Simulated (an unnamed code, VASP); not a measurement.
This is a calculation of AgI for VASP 6.6.1.

Contents of INCAR:

```
PREC = Accurate ; ENCUT = 500
EDIFF = 1E-6 ; ISMEAR = -1
SIGMA = 0.05 ; LREAL = False
LASPH = True ; NELM = 120
ALGO = Normal ; ISIF = 2
LWAVE = False ; LCHARG = True
GGA = PS ; LELF = True
LVHAR = True ; NBANDS = 16
GGA_COMPAT = False
```

KPOINTS

```
regular mesh
0
Gamma
  7 7 7
```

Contents of POSCAR:

```
AgI
1.0
    0.0000000000      3.2365000000      3.2365000000
    3.2365000000      0.0000000000      3.2365000000
    3.2365000000      3.2365000000      0.0000000000
I Ag
1 1
Direct
    0.7500000000      0.7500000000      0.7500000000
    0.0000000000      0.0000000000      0.0000000000
```

Potentials or basis: VASP PAW PBE potentials, release 64 (I, Ag).

Command:

```sh
$ cat potpaw_PBE.64/I/POTCAR potpaw_PBE.64/Ag/POTCAR > POTCAR
$ mpirun -np 1 vasp_std > vasp.out
```

Translate it to the unnamed code. Potentials there: unnamed-code PAW.

As run (the cutoff follows the program's own potentials):

File input.yaml:

```yaml
crystal:
  lattice:
    - [0.0, 3.2365, 3.2365]
    - [3.2365, 0.0, 3.2365]
    - [3.2365, 3.2365, 0.0]
  atoms:
    - { symbol: I, position: [0.75, 0.75, 0.75] }
    - { symbol: Ag, position: [0.0, 0.0, 0.0] }
hamiltonian:
  xc: pbesol
  pseudopotentials: { kind: paw }
kpoints:
  mp_grid: { grid: [7, 7, 7] }
scf:
  occupations: { method: fermi_dirac, width: 0.05 }
output:
  forces: true
  stress: true
  eigenvalues: true
```

Potentials or basis: unnamed-code PAW.

Launch:

```bash
$ dft run input.yaml --threads 1 --pin off --max-ram 3584MiB --backend cpu --events-out ev --progress --plain --runs-dir out
```

Both were run:

|  | VASP | unnamed code | unnamed code less VASP |
| --- | --- | --- | --- |
| gap on the k mesh at the Fermi level (eV) | 1.20 | 1.20 | -0.003 |
| least direct gap on the mesh (eV) | 1.20 | 1.20 | -0.003 |
| pressure (GPa) | -0.4 | -0.3 | +0.03 |

VASP's potentials were made for PBE, not for PBEsol. The functional is the same, so the differences come from potentials, cutoffs and numerics. VASP's potentials hold 18 valence electrons a cell and the unnamed code's 36, so a difference there can come from the potentials and not from the codes.

Neither program's run includes spin-orbit coupling. Noted on the unnamed code's run: odd divisions of the mesh miss points on the zone boundary, where band edges often lie, so the gap on the mesh can be too wide.

Run times:

- unnamed code: 2.6 s of wall time on 1 thread of an Intel Xeon at 2.3 GHz, started by `dft run input.yaml --threads 1 --pin off --max-ram 3584MiB --backend cpu --events-out ev --progress --plain --runs-dir out`.

Each run was timed once on a shared host, so it is rough. A time includes anything else that the run computed. The unnamed code was a development build.
